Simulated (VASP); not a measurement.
# FeAs2 (Pnnm) in VASP: a series of runs, part 2 of 2

VASP 6.6.1.

## (4) Single point, LDA (13.48 Å³/atom)

This run uses another cell than the first one, of 13.48 Å³/atom.

File INCAR:

```
SYSTEM = FeAs2
PREC     = Accurate       ! precision mode
ENCUT    = 520            ! plane-wave cutoff, eV
EDIFF    = 1E-7           ! SCF threshold, eV
ISMEAR   = 0              ! smearing method
SIGMA    = 0.01           ! smearing width, eV
LREAL    = .False.        ! projectors in reciprocal space
LASPH    = .True.         ! aspherical terms in the spheres
NELM     = 80             ! most SCF steps
ALGO     = Normal         ! electronic algorithm
ISIF     = 2              ! what is computed and relaxed
LWAVE    = .False.        ! write WAVECAR
LCHARG   = .False.        ! write CHGCAR
NBANDS   = 27             ! bands
```

File KPOINTS:

```
regular mesh
0
Gamma
  8 6 12
  0 0 0
```

File POSCAR:

```
FeAs2
1.0
    5.1211285358      0.0000000000      0.0000000000
    0.0000000000      5.7493104378      0.0000000000
    0.0000000000      0.0000000000      2.7462916644
Fe As
2 4
Direct
    0.0000000000      0.0000000000      0.0000000000
    0.5000000000      0.5000000000      0.5000000000
    0.1784520510      0.3599559643      0.0000000000
    0.8215479490      0.6400440357      0.0000000000
    0.6784520510      0.1400440357      0.5000000000
    0.3215479490      0.8599559643      0.5000000000
```

On the command line:

```
$ cat potpaw_LDA.64/Fe/POTCAR potpaw_LDA.64/As/POTCAR > POTCAR
$ mpirun -np 1 vasp_std > vasp.out
```

Run time: 11 min. Hardware: 1 thread of Intel Xeon 8259CL, shared host; peak memory 0.33 GiB.

The run converged. Its results:

```yaml
Free_energy: -42.3480 eV
Pressure: 12.8 GPa
Largest_force: 0.042 eV/Å
Band_gap_on_the_k_mesh: 0.20 eV (least direct gap 0.57 eV)
```

Forces in eV/Å, atoms in the order of the input:
```
Fe   0.000  0.000  0.000
Fe   0.000  0.000  0.000
As   0.003 -0.042  0.000
As  -0.003  0.042  0.000
As   0.003  0.042  0.000
As  -0.003 -0.042  0.000
```

Stress tensor (GPa, compression positive):
```
12.97  0.00  0.00
 0.00 12.78  0.00
 0.00  0.00 12.72
```

Levels at points of the mesh, in eV from the valence-band top:
```tsv
k point	band 14	band 15	band 16	band 17	band 18	band 19	band 20	band 21	band 22	band 23
(0.00, 0.00, 0.00)	-1.29	-0.83	-0.35	-0.28	-0.19	1.81	3.04	4.53	5.20	5.61
(0.50, 0.00, 0.00)	-1.36	-0.77	-0.77	-0.29	-0.29	3.40	3.40	4.14	4.14	4.95
(0.00, 0.50, 0.00)	-1.27	-0.41	-0.41	-0.33	-0.33	2.72	2.72	3.22	3.22	4.31
(0.50, 0.50, 0.00)	-1.40	-1.25	-1.25	-0.24	-0.24	1.59	1.59	4.63	4.63	5.71
(0.00, 0.00, 0.50)	-2.61	-1.25	-1.25	-0.50	-0.50	0.59	0.59	2.13	2.13	2.81
(0.50, 0.00, 0.50)	-2.32	-1.24	-1.24	-0.63	-0.63	0.96	0.96	1.97	1.97	4.46
(0.00, 0.50, 0.50)	-1.81	-1.32	-1.32	-0.38	-0.38	0.56	0.56	1.12	1.12	2.91
(0.50, 0.50, 0.50)	-1.48	-1.12	-1.12	0.00	0.00	0.66	0.66	2.61	2.61	3.96
```

Caveat: the cell stands under pressure. Spin polarisation is off, so any magnetic state and its effect on volume and gap are missing.

## (5) Single point, LDA (15.77 Å³/atom)

This run uses another cell than the first one, of 15.77 Å³/atom.

File INCAR:

```
PREC = Accurate
ENCUT = 520
EDIFF = 1E-6
ISMEAR = 0
SIGMA = 0.01
LREAL = F
LASPH = T
NELM = 100
ALGO = Normal
ISIF = 2
LWAVE = F
LCHARG = F
GGA = CA
NBANDS = 27
```

File KPOINTS:

```
Automatic mesh
0
Gamma
  8 6 12
```

File POSCAR:

```
FeAs2
1.0
    5.3292803096      0.0000000000      0.0000000000
    0.0000000000      6.0288990302      0.0000000000
    0.0000000000      0.0000000000      2.9450071366
Fe As
2 4
Direct
    0.0000000000      0.0000000000      0.0000000000
    0.5000000000      0.5000000000      0.5000000000
    0.1823089059      0.3610627336      0.0000000000
    0.8176910941      0.6389372664      0.0000000000
    0.6823089059      0.1389372664      0.5000000000
    0.3176910941      0.8610627336      0.5000000000
```

Potentials or basis: VASP PAW LDA potentials, release 64 (Fe, As).

On the command line:

```
$ cat potpaw_LDA.64/Fe/POTCAR potpaw_LDA.64/As/POTCAR > POTCAR
$ mpirun -np 1 vasp_std > vasp.out
```

OUTCAR:

```text
PREC = Accurate
   ENCUT = 520
   EDIFF = 1E-6
   ISMEAR = 0
   LREAL = F
   LASPH = T
   NELM = 100
   ISIF = 2
   GGA = CA

 ion  position               nearest neighbor table
   1  0.000  0.000  0.000-   3 2.38   4 2.38   5 2.40   6 2.40   5 2.40   6 2.40
   2  0.500  0.500  0.500-   5 2.38   6 2.38   3 2.40   4 2.40   3 2.40   4 2.40
   3  0.182  0.361  0.000-   1 2.38   2 2.40   2 2.40   4 2.57
   4  0.818  0.639  0.000-   1 2.38   2 2.40   2 2.40   3 2.57
   5  0.682  0.139  0.500-   2 2.38   1 2.40   1 2.40   6 2.57
   6  0.318  0.861  0.500-   2 2.38   1 2.40   1 2.40   5 2.57

[... 930 lines left out ...]
  -------------------------------------------------------------------------------------
  Total       -7.1815117     -7.2369164     -7.3499376      0.0000000      0.0000000      0.0000000
  in kB     -121.5999871   -122.5381193   -124.4518355      0.0000000      0.0000000      0.0000000
  external PRESSURE =    -122.8633140 kB  Pullay stress =       0.0000000 kB

 VOLUME and BASIS-vectors are now :
 -----------------------------------------------------------------------------
  energy-cutoff  :      520.00
  volume of cell :       94.62
      direct lattice vectors                 reciprocal lattice vectors
     5.329280310  0.000000000  0.000000000     0.187642597  0.000000000  0.000000000
     0.000000000  6.028899030  0.000000000     0.000000000  0.165867764  0.000000000
     0.000000000  0.000000000  2.945007137     0.000000000  0.000000000  0.339557751

 POSITION                                       TOTAL-FORCE (eV/Angst)
 -----------------------------------------------------------------------------------
      0.00000      0.00000      0.00000         0.000000      0.000000      0.000000
      2.66464      3.01445      1.47250         0.000000      0.000000      0.000000
      0.97158      2.17681      0.00000         0.002364     -0.015915     -0.000000
      4.35771      3.85209      0.00000        -0.002364      0.015915      0.000000
      3.63622      0.83764      1.47250         0.002364      0.015915      0.000000
      1.69306      5.19126      1.47250        -0.002364     -0.015915      0.000000
 -----------------------------------------------------------------------------------
    total drift:                               -0.000000      0.000000     -0.000000

  FREE ENERGIE OF THE ION-ELECTRON SYSTEM (eV)
  ---------------------------------------------------
  free  energy   TOTEN  =       -42.2072110264 eV

  energy  without entropy=      -42.2072110264  energy(sigma->0) =      -42.20721103
```

OSZICAR:

```text
N       E                     dE             d eps       ncg     rms          rms(c)
DAV:   1     0.247673182533E+03    0.24767E+03   -0.14895E+04  7560   0.132E+03
DAV:   2    -0.204282055421E+02   -0.26810E+03   -0.25466E+03  7566   0.303E+02
DAV:   3    -0.444059347762E+02   -0.23978E+02   -0.22702E+02  9968   0.996E+01
DAV:   4    -0.454868495082E+02   -0.10809E+01   -0.10659E+01  9694   0.212E+01
DAV:   5    -0.455112274694E+02   -0.24378E-01   -0.24357E-01  9089   0.311E+00    0.194E+01
DAV:   6    -0.592594559569E+02   -0.13748E+02   -0.58111E+01  9962   0.132E+02    0.409E+01
DAV:   7    -0.421599013951E+02    0.17100E+02   -0.32824E+01  9461   0.115E+02    0.409E+00
DAV:   8    -0.423326179484E+02   -0.17272E+00   -0.41620E+00  8524   0.104E+01    0.358E+00
DAV:   9    -0.422117338214E+02    0.12088E+00   -0.34148E-01 10614   0.892E+00    0.133E+00
DAV:  10    -0.422074809480E+02    0.42529E-02   -0.26583E-02  9842   0.125E+00    0.386E-01
DAV:  11    -0.422073793083E+02    0.10164E-03   -0.87734E-04 10020   0.270E-01    0.272E-01
DAV:  12    -0.422072253189E+02    0.15399E-03   -0.20249E-04 11176   0.980E-02    0.777E-02
DAV:  13    -0.422072130743E+02    0.12245E-04   -0.33270E-05 11156   0.354E-02    0.343E-02
DAV:  14    -0.422072110243E+02    0.20500E-05   -0.27567E-06  5557   0.181E-02    0.753E-03
DAV:  15    -0.422072110264E+02   -0.20268E-08   -0.18092E-06  5364   0.122E-02
   1 F= -.42207211E+02 E0= -.42207211E+02  d E =-.141600E-25
```

Wall time 3.1 min (1 thread of Intel Xeon 8481C, shared host); peak memory 0.4 GiB.

What came out:

* Free energy: -42.2072 eV
* Pressure: -12.3 GPa
* Largest force: 0.016 eV/Å
* Band gap on the k mesh: 0.16 eV (least direct gap 0.37 eV)

Forces in eV/Å, atoms in the order of the input:
```
Fe   0.000  0.000  0.000
Fe   0.000  0.000  0.000
As   0.002 -0.016  0.000
As  -0.002  0.016  0.000
As   0.002  0.016  0.000
As  -0.002 -0.016  0.000
```

Levels at points of the mesh, in eV from the valence-band top:
```tsv
k point	band 16	band 17	band 18	band 19	band 20	band 21
(0.00, 0.00, 0.00)	-0.27	-0.20	-0.18	1.47	2.11	4.00
(0.50, 0.00, 0.00)	-0.53	-0.28	-0.28	3.03	3.03	3.55
(0.00, 0.50, 0.00)	-0.32	-0.20	-0.20	2.27	2.27	2.86
(0.50, 0.50, 0.00)	-0.93	-0.23	-0.23	1.25	1.25	4.09
(0.00, 0.00, 0.50)	-0.95	-0.34	-0.34	0.38	0.38	1.75
(0.50, 0.00, 0.50)	-0.90	-0.46	-0.46	0.58	0.58	1.63
(0.00, 0.50, 0.50)	-0.96	-0.48	-0.48	0.32	0.32	0.76
(0.50, 0.50, 0.50)	-0.84	0.00	0.00	0.37	0.37	2.42
```

Caveat: the cell stands under tension. A k mesh can miss the band edges.

## (6) Summary

| cell | gap on the mesh (eV) | pressure (GPa) | largest force (eV/Å) |
| --- | --- | --- | --- |
| a = 5.032, b = 5.635, c = 2.669 Å, 6 atoms, atomic positions A | 0.21 | 29.9 | 0.05 |
| a = 5.078, b = 5.693, c = 2.708 Å, 6 atoms, atomic positions B | 0.21 | 20.7 | 0.05 |
| a = 5.121, b = 5.749, c = 2.746 Å, 6 atoms, atomic positions C | 0.20 | 12.8 | 0.04 |
| a = 5.329, b = 6.029, c = 2.945 Å, 6 atoms, atomic positions D | 0.16 | -12.3 | 0.02 |

Alike in all rows: task single point; level LDA; potentials or basis VASP PAW LDA potentials, release 64 (Fe, As); no spin polarisation; k mesh 8 × 6 × 12; cutoff (eV) 520; smearing gaussian 0.01 eV.

Caveats: the cell stands under pressure (at least some runs); the cell stands under tension (at least some runs).

Total energies depend on the potentials used, so only differences within one code and one set of settings carry meaning.
